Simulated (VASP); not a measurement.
Wanted: the native input for a VASP 6.6.1 run.

* Task: single point
* Functional: PBEsol
* Potentials or basis: VASP PAW PBE potentials, release 64 (Rb_sv, Cl)
* Cutoff: 400 eV
* k mesh: 6 × 6 × 1
* Occupations: gaussian, width 0.05 eV
* Spin: no spin polarisation
* Dipole correction: yes
* Further INCAR settings: ALGO = Normal; EDIFF = 1e-06; NBANDS = 33; NELMDL = -8

The structure of RbCl lies in POSCAR:

```
RbCl
1.0
    4.6301352032      0.0000000000      0.0000000000
    0.0000000000      4.6301352032      0.0000000000
    0.0000000000      0.0000000000     23.5480000000
Rb Cl
3 3
Direct
    0.5000000000      0.5000000000      0.3609648378
    0.0000000000      0.0000000000      0.4988448354
    0.5000000000      0.5000000000      0.6360261815
    0.0000000000      0.0000000000      0.3609648378
    0.5000000000      0.5000000000      0.4985543919
    0.0000000000      0.0000000000      0.6369587664
```

These files were run (other wordings do the same):

INCAR

```
ALGO = Normal ; DIPOL = 0.5 0.5 0.499
EDIFF = 1E-6 ; ENCUT = 400
GGA = PS ; GGA_COMPAT = False
IDIPOL = 3 ; ISIF = 2
ISMEAR = 0 ; LASPH = True
LCHARG = False ; LDIPOL = True
LREAL = False ; LWAVE = False
NBANDS = 33 ; NELM = 120
NELMDL = -8 ; PREC = Accurate
SIGMA = 0.05
```

KPOINTS

```
k-points
0
Gamma
  6 6 1
```

Potentials or basis: VASP PAW PBE potentials, release 64 (Rb_sv, Cl).

Launch:

```bash
$ cat potpaw_PBE.64/Rb_sv/POTCAR potpaw_PBE.64/Cl/POTCAR > POTCAR
$ mpirun -np 1 vasp_std > vasp.out
```

It gave:

| Property | Result |
| --- | --- |
| Largest force | 0.024 eV/Å |
| Band gap on the k mesh | 4.80 eV |

Caveat: the PAW data sets were made with another functional, which shifts forces and pressure a little.

Wall time 3.5 min on 1 thread of Intel(R) Xeon(R) Platinum 8259CL CPU @ 2.50GHz (Skylake/Cascade Lake), on a shared host, peak memory 0.4 GiB.
